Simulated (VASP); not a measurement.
# Si3N4 (P6_3/m) in VASP: further runs, part 2 of 2

VASP 6.6.1. The steps go on from the part before.

### Step 3. Electric field gradients, r2SCAN

File POSCAR:

```
Si3N4
1.0
    7.6170000000      0.0000000000      0.0000000000
   -3.8085000000      6.5965155006      0.0000000000
    0.0000000000      0.0000000000      2.9134000000
Si N
6 8
Direct
    0.1740481890      0.7679425795      0.2500000000
    0.4061056095      0.1740481890      0.7500000000
    0.2320574205      0.4061056095      0.2500000000
    0.8259518110      0.2320574205      0.7500000000
    0.5938943905      0.8259518110      0.2500000000
    0.7679425795      0.5938943905      0.7500000000
    0.3333333333      0.6666666667      0.2500000000
    0.6666666667      0.3333333333      0.7500000000
    0.3297880509      0.0299998860      0.2500000000
    0.2997881649      0.3297880509      0.7500000000
    0.9700001140      0.2997881649      0.2500000000
    0.6702119491      0.9700001140      0.7500000000
    0.7002118351      0.6702119491      0.2500000000
    0.0299998860      0.7002118351      0.7500000000
```

File INCAR.step1:

```
PREC = Accurate
ENCUT = 580
ISMEAR = -1
SIGMA = 0.01
LREAL = F
LASPH = T
NELM = 120
NBANDS = 45
GGA = PE
ALGO = Normal
EDIFF = 1E-5
LWAVE = T
LCHARG = F
GGA_COMPAT = F
```

File INCAR.step2:

```
PREC = Accurate
ENCUT = 580
EDIFF = 1E-7
ISMEAR = -1
SIGMA = 0.01
LREAL = F
LASPH = T
NELM = 120
ALGO = Normal
ISIF = 2
LWAVE = F
LCHARG = F
METAGGA = R2SCAN
LMIXTAU = T
LEFG = T
NBANDS = 45
ISTART = 1
GGA_COMPAT = F
```

File KPOINTS:

```
Automatic mesh
0
Gamma
  4 4 9
```

Potentials or basis: VASP PAW PBE potentials, release 64 (Si, N).

Launch:

```bash
$ cat potpaw_PBE.64/Si/POTCAR potpaw_PBE.64/N/POTCAR > POTCAR
$ cp INCAR.step1 INCAR
$ mpirun -np 1 vasp_std > vasp.out
$ cp INCAR.step2 INCAR
$ mpirun -np 1 vasp_std > vasp.out
```

OUTCAR:

```text
PREC = Accurate
   ENCUT = 580
   EDIFF = 1E-7
   ISMEAR = -1
   LREAL = F
   LASPH = T
   NELM = 120
   ISIF = 2
   METAGGA = R2SCAN
   ISTART = 1

 ion  position               nearest neighbor table
   1  0.174  0.768  0.250-   7 1.73   9 1.74  14 1.74  14 1.74   3 3.00   5 3.00   2 3.06   2 3.06
                             6 3.06   6 3.06
   2  0.406  0.174  0.750-   8 1.73  10 1.74   9 1.74   9 1.74   6 3.00   4 3.00   1 3.06   1 3.06
                             3 3.06   3 3.06
   3  0.232  0.406  0.250-   7 1.73  11 1.74  10 1.74  10 1.74   5 3.00   1 3.00   2 3.06   2 3.06
                             4 3.06   4 3.06
   4  0.826  0.232  0.750-   8 1.73  12 1.74  11 1.74  11 1.74   6 3.00   2 3.00   5 3.06   5 3.06
                             3 3.06   3 3.06
   5  0.594  0.826  0.250-   7 1.73  13 1.74  12 1.74  12 1.74   3 3.00   1 3.00   4 3.06   4 3.06
                             6 3.06   6 3.06
   6  0.768  0.594  0.750-   8 1.73  14 1.74  13 1.74  13 1.74   2 3.00   4 3.00   5 3.06   5 3.06
                             1 3.06   1 3.06
   7  0.333  0.667  0.250-   1 1.73   5 1.73   3 1.73
   8  0.667  0.333  0.750-   4 1.73   2 1.73   6 1.73
   9  0.330  0.030  0.250-   1 1.74   2 1.74   2 1.74
  10  0.300  0.330  0.750-   2 1.74   3 1.74   3 1.74
  11  0.970  0.300  0.250-   3 1.74   4 1.74   4 1.74
  12  0.670  0.970  0.750-   4 1.74   5 1.74   5 1.74
  13  0.700  0.670  0.250-   5 1.74   6 1.74   6 1.74
  14  0.030  0.700  0.750-   6 1.74   1 1.74   1 1.74

  LATTYP: Found a hexagonal cell.
 ALAT       =     7.6170000000
 C/A-ratio  =     0.3824865433

  Lattice vectors:

 A1 = (   7.6170000000,   0.0000000000,   0.0000000000)
 A2 = (  -3.8085000000,   6.5965155006,   0.0000000000)
 A3 = (   0.0000000000,   0.0000000000,   2.9134000000)

Analysis of symmetry for initial positions (statically):
=====================================================================
 Subroutine PRICEL returns:
 Original cell was already a primitive cell.

 Routine SETGRP: Setting up the symmetry group for a
 hexagonal supercell.

 Subroutine GETGRP returns: Found 12 space group operations
 (whereof  6 operations were pure point group operations)
 out of a pool of 24 trial point group operations.

The static configuration has the point symmetry S_6 .
 The point group associated with its full space group is C_6h.

Analysis of symmetry for dynamics (positions and initial velocities):
=====================================================================
 Subroutine PRICEL returns:
 Original cell was already a primitive cell.

 Routine SETGRP: Setting up the symmetry group for a
 hexagonal supercell.

 Subroutine GETGRP returns: Found 12 space group operations
 (whereof  6 operations were pure point group operations)
 out of a pool of 24 trial point group operations.

The dynamic configuration has the point symmetry S_6 .
 The point group associated with its full space group is C_6h.

 Subroutine INISYM returns: Found 12 space group operations
 (whereof  6 operations are pure point group operations),
 and found     1 'primitive' translations

[... 1110 lines left out ...]

  FORCE on cell =-STRESS in cart. coord.  units (eV):
  Direction    XX          YY          ZZ          XY          YZ          ZX
  --------------------------------------------------------------------------------------
  -------------------------------------------------------------------------------------
  Total       -1.3004033     -1.3004033     -1.9795743     -0.0000011     -0.0000000      0.0000000
  in kB      -14.2327879    -14.2327879    -21.6662492     -0.0000123     -0.0000000      0.0000000
  external PRESSURE =     -16.7106083 kB  Pullay stress =       0.0000000 kB

 VOLUME and BASIS-vectors are now :
 -----------------------------------------------------------------------------
  energy-cutoff  :      580.00
  volume of cell :      146.39
      direct lattice vectors                 reciprocal lattice vectors
     7.617000000  0.000000000  0.000000000     0.131285283  0.075797593  0.000000000
    -3.808500000  6.596515501  0.000000000     0.000000000  0.151595187  0.000000000
     0.000000000  0.000000000  2.913400000     0.000000000  0.000000000  0.343241573

 POSITION                                       TOTAL-FORCE (eV/Angst)
 -----------------------------------------------------------------------------------
     -1.59898      5.06575      0.72835         0.017793      0.049256     -0.000000
      2.43044      1.14811      2.18505        -0.033760      0.040037      0.000000
      0.22093      2.67888      0.72835        -0.051553     -0.009219      0.000000
      5.40748      1.53077      2.18505        -0.017793     -0.049256     -0.000000
      1.37806      5.44840      0.72835         0.033760     -0.040037      0.000000
      3.58757      3.91763      2.18505         0.051553      0.009219     -0.000000
     -0.00000      4.39768      0.72835        -0.000000      0.000000      0.000000
      3.80850      2.19884      2.18505        -0.000000      0.000000     -0.000000
      2.39774      0.19789      0.72835         0.007997      0.036145     -0.000000
      1.02749      2.17545      2.18505        -0.027304      0.024999      0.000000
      6.24675      1.97756      0.72835        -0.035301     -0.011147     -0.000000
      1.41076      6.39862      2.18505        -0.007997     -0.036145      0.000000
      2.78101      4.42106      0.72835         0.027304     -0.024999      0.000000
     -2.43825      4.61896      2.18505         0.035301      0.011147      0.000000
 -----------------------------------------------------------------------------------
    total drift:                                0.000000     -0.000000     -0.000000

  FREE ENERGIE OF THE ION-ELECTRON SYSTEM (eV)
  ---------------------------------------------------
  free  energy   TOTEN  =      -144.1626417230 eV

  energy  without entropy=     -144.1626417230  energy(sigma->0) =     -144.16264172

 Electric field gradients (V/A^2)
---------------------------------------------------------------------
 ion       V_xx      V_yy      V_zz      V_xy      V_xz      V_yz
---------------------------------------------------------------------
   1      -3.463     7.456    -3.993     5.361    -0.000     0.000
   2       0.084     3.909    -3.993    -7.408    -0.000     0.000
   3       9.369    -5.376    -3.993     2.047    -0.000     0.000
   4      -3.463     7.456    -3.993     5.361    -0.000    -0.000
   5       0.084     3.909    -3.993    -7.408    -0.000    -0.000
   6       9.369    -5.376    -3.993     2.047     0.000    -0.000
   7      23.497    23.497   -46.994     0.000     0.000    -0.000
   8      23.497    23.497   -46.994     0.000     0.000    -0.000
   9     -46.685    20.763    25.923     2.508    -0.000     0.000
  10       1.728   -27.650    25.922   -30.460     0.000    -0.000
  11       6.074   -31.996    25.922    27.951    -0.000     0.000
  12     -46.685    20.763    25.923     2.508    -0.000     0.000
  13       1.728   -27.650    25.922   -30.460    -0.000    -0.000
  14       6.074   -31.996    25.922    27.951     0.000    -0.000
---------------------------------------------------------------------

 Electric field gradients after diagonalization (V/A^2)
 (convention: |V_zz| > |V_xx| > |V_yy|)
----------------------------------------------------------------------
 ion       V_xx      V_yy      V_zz     asymmetry (V_yy - V_xx)/ V_zz
----------------------------------------------------------------------
   1      -5.655    -3.993     9.648       0.172
   2      -5.655    -3.993     9.648       0.172
   3      -5.655    -3.993     9.648       0.172
   4      -5.655    -3.993     9.648       0.172
   5      -5.655    -3.993     9.648       0.172
   6      -5.655    -3.993     9.648       0.172
   7      23.497    23.496   -46.994       0.000
   8      23.497    23.496   -46.994       0.000
   9      25.923    20.856   -46.778       0.108
  10      25.922    20.856   -46.778       0.108
  11      25.922    20.856   -46.778       0.108
  12      25.923    20.856   -46.778       0.108
  13      25.922    20.856   -46.778       0.108
  14      25.922    20.856   -46.778       0.108
----------------------------------------------------------------------

           NMR quadrupolar parameters

 Cq : quadrupolar parameter    Cq=e*Q*V_zz/h
 eta: asymmetry parameters     (V_yy - V_xx)/ V_zz
 Q  : nuclear electric quadrupole moment in mb (millibarn)
----------------------------------------------------------------------
 ion       Cq(MHz)       eta       Q (mb)
----------------------------------------------------------------------
   1       0.023       0.172       1.000
   2       0.023       0.172       1.000
   3       0.023       0.172       1.000
   4       0.023       0.172       1.000
   5       0.023       0.172       1.000
   6       0.023       0.172       1.000
   7      -0.114       0.000       1.000
   8      -0.114       0.000       1.000
   9      -0.113       0.108       1.000
  10      -0.113       0.108       1.000
  11      -0.113       0.108       1.000
  12      -0.113       0.108       1.000
  13      -0.113       0.108       1.000
  14      -0.113       0.108       1.000
----------------------------------------------------------------------
```

Run time: 23 min. Hardware: 1 thread of Oxide Virtual Turin-like, shared host; peak memory 0.33 GiB.

Results:

```
Free energy                             : -144.1626 eV
Pressure                                : -1.7 GPa
Largest force                           : 0.052 eV/Å
Band gap on the k mesh                  : 4.97 eV (least direct gap 5.16 eV)
Largest electric field gradient by atom : Si +9.6; N -47.0, -46.8 (each value once) V/Å²
```

Forces on the atoms (eV/Å):
```
Si   0.018  0.049  0.000
Si  -0.034  0.040  0.000
Si  -0.052 -0.009  0.000
Si  -0.018 -0.049  0.000
Si   0.034 -0.040  0.000
Si   0.052  0.009  0.000
N    0.000  0.000  0.000
N    0.000  0.000  0.000
N    0.008  0.036  0.000
N   -0.027  0.025  0.000
N   -0.035 -0.011  0.000
N   -0.008 -0.036  0.000
N    0.027 -0.025  0.000
N    0.035  0.011  0.000
```

Electric field gradients, principal values (V/Å²):
| atom | least | middle | greatest (by size) |
| --- | --- | --- | --- |
| 1 Si | -3.993 | -5.655 | 9.648 |
| 2 Si | -3.993 | -5.655 | 9.648 |
| 3 Si | -3.993 | -5.655 | 9.648 |
| 4 Si | -3.993 | -5.655 | 9.648 |
| 5 Si | -3.993 | -5.655 | 9.648 |
| 6 Si | -3.993 | -5.655 | 9.648 |
| 7 N | 23.496 | 23.497 | -46.994 |
| 8 N | 23.496 | 23.497 | -46.994 |
| 9 N | 20.856 | 25.923 | -46.778 |
| 10 N | 20.856 | 25.922 | -46.778 |
| 11 N | 20.856 | 25.922 | -46.778 |
| 12 N | 20.856 | 25.923 | -46.778 |
| 13 N | 20.856 | 25.922 | -46.778 |
| 14 N | 20.856 | 25.922 | -46.778 |

Caveat: without QUAD_EFG the Cq values of the log hold for a quadrupole moment of 1 mb, not for the nuclei; the PAW data sets were made with another functional, which shifts forces and pressure a little. A k mesh can miss the band edges.
